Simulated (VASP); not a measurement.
Input of a VASP 6.6.1 run:

Contents of INCAR:

```
SYSTEM = Re
ALGO = Normal ; EDIFF = 1E-6
ENCUT = 520 ; GGA = CA
GGA_COMPAT = .FALSE. ; ISIF = 2
ISMEAR = -1 ; LASPH = .TRUE.
LCHARG = .FALSE. ; LMAXMIX = 4
LORBIT = 11 ; LORBMOM = .TRUE.
LREAL = .FALSE. ; LSORBIT = .TRUE.
LWAVE = .FALSE. ; MAGMOM = 0 0 0
NBANDS = 18 ; NELM = 150
PREC = Accurate ; SIGMA = 0.05
```

Contents of KPOINTS:

```
k-points
0
G
  18 18 18
  0 0 0
```

POSCAR

```
Re
1.0
    0.0000000000      1.9313884284      1.9313884284
    1.9313884284      0.0000000000      1.9313884284
    1.9313884284      1.9313884284      0.0000000000
Re
1
Direct
    0.0000000000      0.0000000000      0.0000000000
```

Potentials or basis: VASP PAW LDA potentials, release 64 (Re).

Launch:

```console
$ cat potpaw_LDA.64/Re/POTCAR > POTCAR
$ mpirun -np 1 vasp_ncl > vasp.out
```

Problem. What does it give for the net moment?

Solution. 0.00 μB per cell.

Problem. Estimate the pressure.

Solution. 1.4 GPa.

Moments on the atoms (μB; x, y, z):
```
Re  0.00 0.00 0.00
```

Time and hardware: the LDA single point with spin-orbit coupling behind this needed 46 s (wall time) on one MPI rank of Intel Xeon 6975P-C (Granite Rapids). The host was shared, so the time is rough.
